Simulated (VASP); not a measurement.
Wanted: the native input for a VASP 6.6.1 run.

* Task: single point
* Functional: PBE
* Potentials or basis: VASP PAW PBE potentials, release 64 (Cu, Se, Ga_d)
* Cutoff: 520 eV
* k mesh: 6 × 6 × 4
* Occupations: fermi-dirac, width 0.02 eV
* Spin: collinear spin, zero start
* Starting moments: [0.0, 0.0, 0.0, 0.0] μB
* Dipole correction: no
* Further INCAR settings: ALGO = Normal; EDIFF = 1e-06; NBANDS = 30

The structure of GaCuSe2 lies in POSCAR:

```
GaCuSe2
1.0
    3.7295715113      0.0000000000      0.0000000000
    0.0000000000      3.7295715113      0.0000000000
    0.0000000000      0.0000000000      5.2545561345
Cu Se Ga
1 2 1
Direct
    0.0000000000      0.0000000000      0.0000000000
    0.0000000000      0.0000000000      0.5000000000
    0.5000000000      0.5000000000      0.0000000000
    0.5000000000      0.5000000000      0.5000000000
```

The input as run:

INCAR

```
PREC = Accurate
ENCUT = 520
EDIFF = 1E-6
ISMEAR = -1
SIGMA = 0.02
LREAL = False
LASPH = True
NELM = 150
ALGO = Normal
ISIF = 2
LWAVE = False
LCHARG = True
ISPIN = 2
MAGMOM = 0 0 0 0
LORBIT = 11
LMAXMIX = 4
GGA = PE
LELF = True
LVHAR = True
NBANDS = 30
```

KPOINTS

```
regular mesh
0
Gamma
  6 6 4
```

Potentials or basis: VASP PAW PBE potentials, release 64 (Cu, Se, Ga_d).

Launch:

```console
$ cat potpaw_PBE.64/Cu/POTCAR potpaw_PBE.64/Se/POTCAR potpaw_PBE.64/Ga_d/POTCAR > POTCAR
$ mpirun -np 1 vasp_std > vasp.out
```

Results of the run:

```yaml
Pressure: 2.3 GPa
Band_gap_on_the_k_mesh: zero (filled and empty bands overlap)
Net_moment: 0.00 μB per cell
Valence_electrons_inside_the_program's_atomic_spheres: Cu 9.82; Se 3.85, 3.81; Ga 11.52
```

It took 2.1 min on 1 thread of Intel(R) Xeon(R) Platinum 8259CL CPU @ 2.50GHz (Skylake/Cascade Lake), on a shared host, peak memory 0.26 GiB.
